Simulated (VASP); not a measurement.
Runs of VASP 6.6.1 on PtSe2 (1T sheet). The structure is that of space group P-3m1 (No. 164), or close to it. The cells are those of the table. 

```csv
cell,k mesh,cutoff (eV),smearing,gap on the mesh (eV),largest force (eV/Å)
"a = 3.357, b = 3.357, c = 18.000 Å, angles 90.0, 90.0, 120.0°, 3 atoms",6 × 6 × 1,400,gaussian 0.1 eV,1.18,2.67
"a = 3.748, b = 3.748, c = 29.331 Å, angles 90.0, 90.0, 120.0°, 3 atoms",12 × 12 × 1,520,gaussian 0.02 eV,(a),-
"a = 3.750, b = 3.750, c = 29.331 Å, angles 90.0, 90.0, 120.0°, 3 atoms",12 × 12 × 1,520,gaussian 0.02 eV,(b),0.01
"a = 3.750, b = 3.750, c = 29.331 Å, angles 90.0, 90.0, 120.0°, 3 atoms",6 × 6 × 1,400,gaussian 0.1 eV,1.66,-
```

Alike in all rows: task single point; level PBE; potentials or basis VASP PAW PBE potentials, release 64 (Pt, Se); no spin polarisation.

Problem. Estimate the missing entries.

Solution. (a) 1.39; (b) 1.40.

Caveats: spin-orbit coupling is left out, which moves the levels of the heavy elements.

A k mesh can miss the band edges, and the runs leave out spin-orbit coupling on Pt, Se.

Run times: 4 timed runs behind this (PBE single point; inputs of 3 atoms) needed 37 s to 2.8 min of wall time each, on one MPI rank of AMD EPYC 7R43 (Zen 3) or AMD EPYC 9R45 (Zen 5). Launch command: `mpirun -np 1 vasp_std > vasp.out`. The hosts were shared with other jobs, which can slow a run.
